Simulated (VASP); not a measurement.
# Si: single point with LDA

Crystal: Si.

```
Si
1.0
    -2.60849    0.00000    0.00000
    -1.30425   -2.25902    0.00000
     0.00000    0.00000   10.38304
Si
4
Direct
  0.00000 0.00000 0.83286
  0.00000 0.00000 0.11898
  0.00000 0.00000 0.35694
  0.00000 0.00000 0.59490
```

This isn't the form of Si at room conditions, which is diamond.

This cell differs from its parent crystal: the distance across one plane changed.

```json
{
 "Program": "VASP 6.6.1",
 "Task": "single point",
 "Functional": "LDA",
 "Potentials or basis": "VASP PAW LDA potentials, release 64 (Si)",
 "Cutoff": "520 eV",
 "k mesh": "26 × 26 × 6",
 "Occupations": "gaussian, width 0.15 eV",
 "Spin": "no spin polarisation",
 "Dipole correction": "no",
 "Further INCAR settings": "ALGO = Normal; EDIFF = 1e-07; NBANDS = 16"
}
```

```json
{"Pressure": "-2.7 GPa", "Largest force": "0.587 eV/Å", "Band gap on the k mesh": "zero (bands 8 and 9 overlap by 8.60 eV)"}
```

Forces on the atoms (eV/Å):
```
Si   0.000  0.000  0.587
Si   0.000  0.000 -0.587
Si   0.000  0.000 -0.075
Si   0.000  0.000  0.075
```

Stress tensor (GPa, compression positive):
```
-0.34  0.00  0.00
 0.00 -0.34  0.00
 0.00  0.00 -7.34
```

Levels at points of the mesh, in eV from the Fermi level:
| k point | band 5 | band 6 | band 7 | band 8 | band 9 | band 10 | band 11 | band 12 |
| --- | --- | --- | --- | --- | --- | --- | --- | --- |
| (0.00, 0.00, 0.00) | -6.86 | -2.07 | -1.34 | 6.20 | 6.85 | 10.64 | 10.64 | 11.45 |
| (0.50, 0.00, 0.00) | -5.43 | -5.04 | -3.24 | -2.36 | -1.55 | 1.76 | 3.31 | 4.18 |
| (0.00, 0.00, 0.50) | -5.36 | -4.67 | 1.83 | 2.59 | 10.38 | 10.71 | 10.71 | 11.18 |
| (0.50, 0.00, 0.50) | -4.62 | -4.36 | -3.77 | -3.70 | 0.28 | 1.19 | 2.94 | 3.46 |

It took 2.8 min on 1 thread of AMD EPYC 9R14 (Zen 4) (shared host), peak memory 0.26 GiB.

Caveat: the cell differs from its parent crystal (the distance across one plane changed); the stress differs along the axes, from -7 to -0 GPa.
